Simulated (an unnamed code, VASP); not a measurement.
## BAs in VASP and in the unnamed code

```
CELL_PARAMETERS angstrom
0.00000 2.38850 2.38850
2.38850 0.00000 2.38850
2.38850 2.38850 0.00000
ATOMIC_POSITIONS crystal
B 0.00000 0.00000 0.00000
As 0.75000 0.75000 0.75000
```

Alike in both runs: task relaxation of cell and atoms; functional PBEsol; k mesh 6 × 6 × 6; no spin polarisation.

```csv
,VASP,unnamed code
version,VASP 6.6.1,unnamed code
potentials or method,"VASP PAW PBE potentials, release 64 (B, As), cutoff 500 eV","plane waves, PAW"
occupations,"gaussian, width 0.01 eV",fixed
valence electrons in the cell,8,18
```

```csv
,VASP,unnamed code,unnamed code less VASP
relaxed volume (Å³/atom),13.64,13.55,-0.083
relaxed length of the cell vector where the two differ most in proportion (Å),3.379,3.372,-0.0069
```

VASP's potentials were made for PBE, not for PBEsol. VASP's potentials hold 8 valence electrons a cell and the unnamed code's 18, so a difference there can come from the potentials and not from the codes.
